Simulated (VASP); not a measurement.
# Al16O23 (a cell with a defect) in VASP: single point with PBE

Aim: the single point of Al16O23 (a cell with a defect) with PBE.

All numbers are computed with VASP 6.6.1; they aren't measurements. Logs are shortened: lines on timing, memory, paths and dates and some standing lists are left out, and cuts for length are marked.

### 1 The cell of the first run

The cell holds a defect, 39 atoms: a = 6.993 Å, b = 6.993 Å, c = 6.993 Å, α = 85.69°, β = 85.69°, γ = 85.69°.

### 2 Single point, PBE, collinear spin, zero start

File INCAR:

```
SYSTEM = Al16O23
  ALGO = Normal
  EDIFF = 1E-6
  ENCUT = 520
  GGA = PE
  GGA_COMPAT = .FALSE.
  ISIF = 2
  ISMEAR = 0
  ISPIN = 2
  LASPH = .TRUE.
  LCHARG = .FALSE.
  LORBIT = 11
  LREAL = Auto
  LWAVE = .FALSE.
  MAGMOM = 0 0 0 0 0 0 0 0 0 0 0 0 0 0 0 0 0 0 0 0 0 0 0 0 0 0 0 0 0 0 0 0 0 0 0 0 0 0 0
  NBANDS = 122
  NELECT = 187.0
  NELM = 200
  PREC = Accurate
  SIGMA = 0.05
```

File KPOINTS:

```
k-points
0
G
  2 2 2
  0 0 0
```

File POSCAR:

```
Al16O23
1.0
   -4.7554000000     -2.7455310000      4.3303330000
    4.7554000000     -2.7455310000      4.3303330000
    0.0000000000      5.4910630000      4.3303330000
Al O
16 23
Direct
    0.3521225034      0.3557470144      0.3487524556
    0.1498780612      0.1447361173      0.1507162384
    0.6344494698      0.6377589705      0.6480429584
    0.8521811945      0.8641269825      0.8582247746
    0.8413520215      0.8662195405      0.3966065693
    0.6531236016      0.6526262723      0.1477600525
    0.1515712481      0.1495032833      0.6472749373
    0.3530217535      0.3493486660      0.8521693815
    0.8597072359      0.3517253626      0.8544591008
    0.6535732972      0.1340100638      0.6359452683
    0.1424470931      0.6522940039      0.1475725773
    0.3519141834      0.8496830356      0.3514353076
    0.3507884708      0.8533388346      0.8505389293
    0.1331920233      0.6441643915      0.6509138822
    0.6493164391      0.1486233323      0.1507648662
    0.8518605860      0.3544199921      0.3504331897
    0.5966706200      0.3994220184      0.7492121685
    0.7419493907      0.5981307844      0.3987551524
    0.4019672481      0.7516007175      0.5961783010
    0.4032428126      0.5986122873      0.2473645329
    0.2518259492      0.4040482648      0.5953949147
    0.5951705831      0.2565990644      0.3998373306
    0.1015891816      0.9091967436      0.7535393588
    0.2517174292      0.0966276365      0.4026442924
    0.9082356874      0.2536737157      0.5935669078
    0.9043799057      0.0969742195      0.2499311686
    0.0987908457      0.7534907658      0.3995216564
    0.0975340116      0.4045679099      0.2499245393
    0.2486623942      0.5962482965      0.9020919071
    0.9024672158      0.7469755642      0.0893883908
    0.8755177086      0.6844997080      0.6853842649
    0.7488189365      0.4027079890      0.0990531107
    0.1048490803      0.2397111319      0.9063341185
    0.5950232212      0.9054808063      0.2493124415
    0.7523238256      0.1013733272      0.9056670808
    0.4044852186      0.2498944376      0.0971909505
    0.4061837491      0.0971893428      0.7482597502
    0.2514450753      0.9026935507      0.0965056085
    0.5932854963      0.7535401542      0.9022323319
```

Potentials or basis: VASP PAW PBE potentials, release 64 (Al, O).

Launch:

```bash
$ cat potpaw_PBE.64/Al/POTCAR potpaw_PBE.64/O/POTCAR > POTCAR
$ mpirun -np 1 vasp_std > vasp.out
```

OUTCAR:

```text
SYSTEM = Al16O23
   EDIFF = 1E-6
   ENCUT = 520
   GGA = PE
   ISIF = 2
   ISMEAR = 0
   ISPIN = 2
   LASPH = .TRUE.
   LORBIT = 11
   LREAL = Auto
   NELECT = 187.0
   NELM = 200
   PREC = Accurate

 ion  position               nearest neighbor table
   1  0.352  0.356  0.349-  22 1.84  20 1.84  21 1.86  28 1.95  36 1.96  24 1.99   2 2.65  15 2.78
                             7 2.80  11 2.80   6 3.24  10 3.25  14 3.25
   2  0.150  0.145  0.151-  33 1.83  38 1.84  26 1.85  24 1.95  36 1.98  28 1.99   1 2.65  12 2.77
                             8 2.80  16 2.80   9 3.20  13 3.21   5 3.31
   3  0.634  0.638  0.648-  31 1.78  17 1.79  19 1.81  18 1.88  39 2.00   5 2.70  13 2.77   9 2.83
                             4 2.83   8 3.12  12 3.18  16 3.20
   4  0.852  0.864  0.858-  35 1.80  31 1.80  30 1.80  23 1.88  39 2.02  10 2.72   6 2.77  14 2.79
                             3 2.83  15 3.15  11 3.18   7 3.20   5 3.23
   5  0.841  0.866  0.397-  26 1.91  27 1.91  18 2.05  34 2.06  31 2.32  30 2.36   3 2.70  10 2.79
                             6 2.83  15 2.85  11 3.01  14 3.06   4 3.23   2 3.31
   6  0.653  0.653  0.148-  32 1.87  39 1.87  20 1.89  18 1.91  30 1.92  34 1.96   4 2.77  16 2.78
                            12 2.79   5 2.83   9 3.24   1 3.24  13 3.25
   7  0.152  0.150  0.647-  23 1.83  24 1.85  25 1.85  33 1.96  21 1.96  37 1.96   8 2.63  13 2.77
                             9 2.77   1 2.80   4 3.20  12 3.23  16 3.24
   8  0.353  0.349  0.852-  17 1.85  36 1.85  29 1.87  33 1.95  37 1.96  21 1.98   7 2.63   2 2.80
                            14 2.83  10 2.89   3 3.12  15 3.22  11 3.26
   9  0.860  0.352  0.854-  32 1.87  33 1.88  35 1.95  25 1.99  17 2.03  31 2.54   7 2.77  10 2.78
                            15 2.81   3 2.83  14 3.10   2 3.20   6 3.24
  10  0.654  0.134  0.636-  22 1.86  37 1.87  25 2.02  35 2.05  17 2.07   4 2.72  16 2.78   9 2.78
                             5 2.79   8 2.89  13 3.21   1 3.25
  11  0.142  0.652  0.148-  30 1.82  28 1.86  29 1.88  27 1.94  38 1.96  20 2.00  12 2.65  13 2.80
                             1 2.80   5 3.01   4 3.18  16 3.20   8 3.26
  12  0.352  0.850  0.351-  19 1.84  34 1.85  24 1.86  27 1.94  20 1.95  38 1.96  11 2.65   2 2.77
                             6 2.79  14 2.86   3 3.18   7 3.23  15 3.23
  13  0.351  0.853  0.851-  39 1.84  38 1.85  37 1.86  23 1.92  19 1.96  29 1.98  14 2.71   3 2.77
                             7 2.77  11 2.80  10 3.21   2 3.21   6 3.25
  14  0.133  0.644  0.651-  31 1.80  21 1.87  27 1.89  29 1.98  23 2.03  19 2.07  13 2.71   4 2.79
                             8 2.83  12 2.86   5 3.06   9 3.10   1 3.25
  15  0.649  0.149  0.151-  34 1.84  35 1.85  36 1.86  22 1.95  32 1.96  26 1.96  16 2.63   1 2.78
                             9 2.81   5 2.85   4 3.15   8 3.22  12 3.23
  16  0.852  0.354  0.350-  25 1.85  28 1.85  18 1.86  32 1.95  22 1.97  26 1.98  15 2.63   6 2.78
                            10 2.78   2 2.80  11 3.20   3 3.20   7 3.24
  17  0.597  0.399  0.749-   3 1.79   8 1.85   9 2.03  10 2.07
  18  0.742  0.598  0.399-  16 1.86   3 1.88   6 1.91   5 2.05
  19  0.402  0.752  0.596-   3 1.81  12 1.84  13 1.96  14 2.07
  20  0.403  0.599  0.247-   1 1.84   6 1.89  12 1.95  11 2.00
  21  0.252  0.404  0.595-   1 1.86  14 1.87   7 1.96   8 1.98
  22  0.595  0.257  0.400-   1 1.84  10 1.86  15 1.95  16 1.97
  23  0.102  0.909  0.754-   7 1.83   4 1.88  13 1.92  14 2.03
  24  0.252  0.097  0.403-   7 1.85  12 1.86   2 1.95   1 1.99
  25  0.908  0.254  0.594-  16 1.85   7 1.85   9 1.99  10 2.02
  26  0.904  0.097  0.250-   2 1.85   5 1.91  15 1.96  16 1.98
  27  0.099  0.753  0.400-  14 1.89   5 1.91  12 1.94  11 1.94
  28  0.098  0.405  0.250-  16 1.85  11 1.86   1 1.95   2 1.99
  29  0.249  0.596  0.902-   8 1.87  11 1.88  13 1.98  14 1.98
  30  0.902  0.747  0.089-   4 1.80  11 1.82   6 1.92   5 2.36
  31  0.876  0.684  0.685-   3 1.78   4 1.80  14 1.80   5 2.32   9 2.54
  32  0.749  0.403  0.099-   6 1.87   9 1.87  16 1.95  15 1.96
  33  0.105  0.240  0.906-   2 1.83   9 1.88   8 1.95   7 1.96
  34  0.595  0.905  0.249-  15 1.84  12 1.85   6 1.96   5 2.06
  35  0.752  0.101  0.906-   4 1.80  15 1.85   9 1.95  10 2.05
  36  0.404  0.250  0.097-   8 1.85  15 1.86   1 1.96   2 1.98
  37  0.406  0.097  0.748-  13 1.86  10 1.87   8 1.96   7 1.96
  38  0.251  0.903  0.097-   2 1.84  13 1.85  11 1.96  12 1.96
  39  0.593  0.754  0.902-  13 1.84   6 1.87   3 2.00   4 2.02

  LATTYP: Found a trigonal (rhomboedric) cell.
 ALAT       =     6.9931075727
 COS(alpha) =     0.0751662188

  Lattice vectors:

 A1 = (  -4.7554000000,  -2.7455310000,   4.3303330000)
 A2 = (   4.7554000000,  -2.7455310000,   4.3303330000)
 A3 = (   0.0000000000,   5.4910630000,   4.3303330000)

Analysis of symmetry for initial positions (statically):
=====================================================================
 Subroutine PRICEL returns:
 Original cell was already a primitive cell.

 Routine SETGRP: Setting up the symmetry group for a
 trigonal (rhombohedral) supercell.

 Subroutine GETGRP returns: Found  1 space group operations
 (whereof  1 operations were pure point group operations)
 out of a pool of 12 trial point group operations.

The static configuration has the point symmetry C_1 .

Analysis of symmetry for dynamics (positions and initial velocities):
[... 188 lines left out ...]
   ISIF   =      2    stress and relaxation
   ISYM   =      2    0-nonsym 1-usesym 2-fastsym
   POTIM  = 0.5000    time-step for ionic-motion
   TEBEG  =    0.0;   TEEND  =   0.0 temperature during run
   PSTRESS=    0.0 pullay stress
   NELECT =     187.0000    total number of electrons
   NUPDOWN=      -1.0000    fix difference up-down
   EMIN   =  10.00;   EMAX   =-10.00  energy-range for DOS
   EFERMI =   0.00;   METHOD = LEGACY
   ISMEAR =     0;   SIGMA  =   0.05  broadening in eV -4-tet -1-fermi 0-gaus
   EFERMI_NEDOS =   21; number of points for ismear=-14 and -15
   IALGO  =     38    algorithm
   IMIX   =      4    mixing-type and parameters
     AMIX     =   0.40;   BMIX     =  1.00
     AMIX_MAG =   1.60;   BMIX_MAG =  1.00
  volume/ion in A,a.u.               =       8.70        58.70
  Fermi-wavevector in a.u.,A,eV,Ry     =   1.342332  2.536640 24.515738  1.801856
  Thomas-Fermi vector in A             =   2.470495
   LORBIT       =     11    0 simple, 1 ext, 2 COOP (PROOUT), +10 PAW based schemes
   GGA     = PE    functional components
   LHFCALC =     F    Hartree Fock is set to
   AEXX    =    0.0000 exact exchange contribution
   IVDW    =     0    specifies the selected vdW correction
   LEPSILON=     F    determine dielectric tensor
   LRPA    =     F    only Hartree local field effects (RPA)
 spin polarized calculation
 Gauss-broadening in eV      SIGMA  =   0.05
  energy-cutoff  :      520.00
  volume of cell :      339.22
 maximum number of plane-waves:      9142
 NGX is ok and might be reduce to    54

 number of electron     186.9999982 magnetization       0.0000207

 number of electron     186.9999982 magnetization      -0.0001569

 Free energy of the ion-electron system (eV)
  ---------------------------------------------------
  ext. energy  EPLUGINS =         0.00000000
  ---------------------------------------------------
  free energy    TOTEN  =      -273.09201531 eV

  energy without entropy =     -273.08197906  energy(sigma->0) =     -273.08699718

 E-fermi :  12.1719     XC(G=0): -11.6545

 val. band max:       12.1494121630   @ k =   0.5000   0.5000   0.0000
 cond. band min:      12.1964738139   @ k =   0.0000   0.0000   0.5000
 fundamental gap:      0.0470616509
 Fermi energy:        12.1719240822

 spin component 1

 k-point     1 :       0.0000    0.0000    0.0000
  band No.  band energies     occupation
      1     -13.2115      1.00000
      2     -12.1567      1.00000
      3     -12.0340      1.00000
      4     -11.9798      1.00000
      5     -11.5014      1.00000
      6     -11.4488      1.00000
[... 853 lines left out ...]
    104      15.6693      0.00000
    105      15.7049      0.00000
 Fermi energy:        12.1719240822

 spin component 2

 k-point     1 :       0.0000    0.0000    0.0000
  band No.  band energies     occupation
      1     -13.2115      1.00000
      2     -12.1567      1.00000
      3     -12.0340      1.00000
      4     -11.9798      1.00000
      5     -11.5014      1.00000
      6     -11.4488      1.00000
[... 853 lines left out ...]
    104      15.6693      0.00000
    105      15.7048      0.00000
 [bands above 105 left out]

------------------------ aborting loop because EDIFF is reached ----------------------------------------

  FORCE on cell =-STRESS in cart. coord.  units (eV):
  Direction    XX          YY          ZZ          XY          YZ          ZX
  --------------------------------------------------------------------------------------
  -------------------------------------------------------------------------------------
  Total       37.7281702     38.1314683     34.2339951     -3.7387736     -1.0096210     -0.5464018
  in kB      178.1928696    180.0976756    161.6896289    -17.6584977     -4.7685127     -2.5806953
  external PRESSURE =     173.3267247 kB  Pullay stress =       0.0000000 kB

 VOLUME and BASIS-vectors are now :
 -----------------------------------------------------------------------------
  energy-cutoff  :      520.00
  volume of cell :      339.22
      direct lattice vectors                 reciprocal lattice vectors
    -4.755400000 -2.745531000  4.330333000    -0.105143626 -0.060704704  0.076976379
     4.755400000 -2.745531000  4.330333000     0.105143626 -0.060704704  0.076976379
     0.000000000  5.491063000  4.330333000     0.000000000  0.121409408  0.076976365

 POSITION                                       TOTAL-FORCE (eV/Angst)
 -----------------------------------------------------------------------------------
      0.01724     -0.02846      4.57552        -0.002807     -0.021915      0.018250
     -0.02445      0.01872      1.92843         0.041969      0.008628     -0.011607
      0.01574      0.06556      8.31533         0.063070     -0.042111      0.051961
      0.05681      0.00039     11.14858        -0.004410     -0.087151     -0.125496
      0.11825     -2.51040      9.11179         0.053598      0.056692      0.020015
     -0.00236     -2.77362      6.29418         0.031199     -0.048250      0.016207
[... 31 lines left out ...]
      3.09695     -2.63880      5.41571         0.034363     -0.010615     -0.015656
      0.76208      1.25646      9.73917         0.072681     -0.073895     -0.016103
 -----------------------------------------------------------------------------------
    total drift:                               -0.006754     -0.027348      0.007128

  FREE ENERGIE OF THE ION-ELECTRON SYSTEM (eV)
  ---------------------------------------------------
  free  energy   TOTEN  =      -273.0920153088 eV

  energy  without entropy=     -273.0819790577  energy(sigma->0) =     -273.08699718

 total charge

# of ion       s       p       d       tot
------------------------------------------
    1        0.319   0.413   0.000   0.732
    2        0.320   0.415   0.000   0.735
    3        0.336   0.435   0.000   0.770
    4        0.336   0.433   0.000   0.769
    5        0.345   0.345   0.000   0.690
    6        0.313   0.409   0.000   0.722
[... 31 lines left out ...]
   38        1.551   3.662   0.000   5.213
   39        1.552   3.635   0.000   5.187
--------------------------------------------------
tot         41.000  90.326   0.000 131.325

 magnetization (x)

# of ion       s       p       d       tot
------------------------------------------
    1       -0.000  -0.000   0.000  -0.000
    2       -0.000  -0.000   0.000  -0.000
    3       -0.000  -0.000   0.000  -0.000
    4       -0.000  -0.000   0.000  -0.000
    5       -0.000  -0.000   0.000  -0.000
    6       -0.000  -0.000   0.000  -0.000
[... 31 lines left out ...]
   38       -0.000  -0.000   0.000  -0.000
   39       -0.000  -0.000   0.000  -0.000
--------------------------------------------------
tot         -0.000  -0.000   0.000  -0.000
```

Wall time 39 min (1 thread of Intel Xeon 8259CL, shared host); peak memory 0.75 GiB.

What came out:

- Free energy: -273.0920 eV
- Largest force: 1.174 eV/Å
- Net moment: 0.00 μB per cell
- Valence electrons inside the program's atomic spheres: Al 0.73, 0.77, 0.69, 0.72, 0.75, 0.74, 0.71 (each value once); O 5.19, 5.20, 5.21, 5.18, 5.25 (each value once)

Forces on the atoms (eV/Å):
```
Al  -0.003 -0.022  0.018
Al   0.042  0.009 -0.012
Al   0.063 -0.042  0.052
Al  -0.004 -0.087 -0.125
Al   0.054  0.057  0.020
Al   0.031 -0.048  0.016
Al   0.050 -0.033  0.004
Al  -0.019 -0.015  0.023
Al   0.005  0.091 -0.070
Al  -0.091  0.019 -0.025
Al   0.063  0.006 -0.052
Al   0.043 -0.057 -0.016
Al   0.064  0.004  0.043
Al  -0.135 -0.276  0.246
Al  -0.004 -0.001 -0.007
Al   0.048  0.009  0.031
O    0.029 -0.025  0.030
O    0.072 -0.017  0.052
O    0.062  0.029 -0.092
O    0.029 -0.025 -0.007
O    0.044 -0.014  0.001
O   -0.017  0.046  0.008
O    0.064 -0.068 -0.054
O    0.015 -0.011  0.009
O    0.052 -0.038  0.049
O    0.024  0.020  0.015
O    0.087  0.000  0.001
O    0.030 -0.007  0.005
O    0.046 -0.027 -0.024
O    0.042 -0.039 -0.033
O   -0.962  0.670 -0.060
O    0.054  0.043  0.012
O   -0.013 -0.012  0.002
O    0.042 -0.012 -0.019
O   -0.009  0.001 -0.005
O    0.006 -0.010  0.006
O   -0.009 -0.031 -0.008
O    0.034 -0.011 -0.016
O    0.073 -0.074 -0.016
```

Levels at points of the mesh, in eV from the Fermi level:
Spin up:
| k point | band 90 | band 91 | band 92 | band 93 | band 94 | band 95 | band 96 | band 97 |
| --- | --- | --- | --- | --- | --- | --- | --- | --- |
| (0.00, 0.00, 0.00) | -6.29 | -6.25 | -6.17 | -3.69 | -0.09 | 1.01 | 1.27 | 1.48 |
| (0.50, 0.00, 0.00) | -6.45 | -6.35 | -6.32 | -3.40 | 0.04 | 0.95 | 1.25 | 1.80 |
| (0.00, 0.50, 0.00) | -6.48 | -6.35 | -6.21 | -3.21 | -0.30 | 1.14 | 1.35 | 2.02 |
| (0.00, 0.00, 0.50) | -6.47 | -6.42 | -6.25 | -3.34 | 0.02 | 0.81 | 1.16 | 2.00 |
| (0.50, 0.50, 0.00) | -6.43 | -6.36 | -6.30 | -3.18 | -0.02 | 1.08 | 1.22 | 2.09 |
| (0.50, 0.00, 0.50) | -6.37 | -6.36 | -6.21 | -3.28 | 0.07 | 0.93 | 1.21 | 2.07 |
| (0.00, 0.50, 0.50) | -6.45 | -6.42 | -6.26 | -3.14 | -0.04 | 1.05 | 1.25 | 2.14 |
| (0.50, 0.50, 0.50) | -6.40 | -6.39 | -6.23 | -3.16 | 0.08 | 1.07 | 1.28 | 2.23 |
Spin down:
| k point | band 89 | band 90 | band 91 | band 92 | band 93 | band 94 | band 95 | band 96 | band 97 | band 98 |
| --- | --- | --- | --- | --- | --- | --- | --- | --- | --- | --- |
| (0.00, 0.00, 0.00) | -6.39 | -6.29 | -6.25 | -6.17 | -3.69 | -0.09 | 1.01 | 1.27 | 1.48 | 2.46 |
| (0.50, 0.00, 0.00) | -6.48 | -6.45 | -6.35 | -6.32 | -3.40 | 0.04 | 0.95 | 1.25 | 1.80 | 2.45 |
| (0.00, 0.50, 0.00) | -6.51 | -6.48 | -6.35 | -6.21 | -3.21 | -0.30 | 1.14 | 1.35 | 2.02 | 2.30 |
| (0.00, 0.00, 0.50) | -6.53 | -6.47 | -6.42 | -6.25 | -3.34 | 0.02 | 0.81 | 1.16 | 2.00 | 2.57 |
| (0.50, 0.50, 0.00) | -6.48 | -6.43 | -6.36 | -6.30 | -3.18 | -0.02 | 1.08 | 1.22 | 2.09 | 2.48 |
| (0.50, 0.00, 0.50) | -6.48 | -6.37 | -6.36 | -6.21 | -3.28 | 0.07 | 0.93 | 1.21 | 2.07 | 2.40 |
| (0.00, 0.50, 0.50) | -6.52 | -6.45 | -6.42 | -6.26 | -3.14 | -0.04 | 1.05 | 1.25 | 2.14 | 2.54 |
| (0.50, 0.50, 0.50) | -6.42 | -6.40 | -6.39 | -6.23 | -3.16 | 0.08 | 1.07 | 1.28 | 2.23 | 2.32 |

Caveat: the k points lie up to 0.45 Å⁻¹ apart; the cell carries a net charge on a neutralising background, which shifts energy and pressure; the cell is charged against a uniform background, so pressure and absolute levels hang on convention; no moment was typed at the start, so none could form.
